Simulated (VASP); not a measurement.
Runs of VASP 6.6.1 on ReAu2. The typed cell holds 3 atoms: a = 3.217 Å, b = 3.217 Å, c = 5.244 Å, α = 90.00°, β = 90.00°, γ = 120.00°. 

```csv
level,k mesh,smearing,gap on the mesh (eV),pressure (GPa),largest force (eV/Å)
r2SCAN,6 × 6 × 4,fermi-dirac 0.1 eV,none,138.4,14.70
r2SCAN,8 × 8 × 5,fermi-dirac 0.1 eV,none,138.7,14.75
revPBE,6 × 6 × 4,fermi-dirac 0.1 eV,none,(a),15.12
r2SCAN,6 × 6 × 4,methfessel-paxton 0.001 eV,none,138.1,14.67
```

Alike in all rows: task single point; potentials or basis VASP PAW PBE potentials, release 64 (Au, Re); no spin polarisation; cell as given; cutoff (eV) 520.

Question: Fill in the values left out.

Answer: (a) 144.3.

Caveats: some runs use coarse meshes; the PAW data sets were made with another functional, which shifts forces and pressure a little; spin-orbit coupling is left out, which moves the levels of the heavy elements; the stress differs along the axes, from 121 to 148 GPa (at least some runs).

A k mesh can miss the band edges, and the runs leave out spin-orbit coupling on Au, Re.

A gap of «none» marks levels without a gap at the run's occupations.

Wall time of the runs with 3 atoms in the input: revPBE single point, 31 s; r2SCAN single point (3 runs), 1.8 to 3.5 min each. They ran on one MPI rank of AMD EPYC 9R45 (Zen 5). Launch command: `mpirun -np 1 vasp_std > vasp.out`. The times give a sense of scale, and aren't a controlled comparison. The hosts were shared with other jobs, which can slow a run.
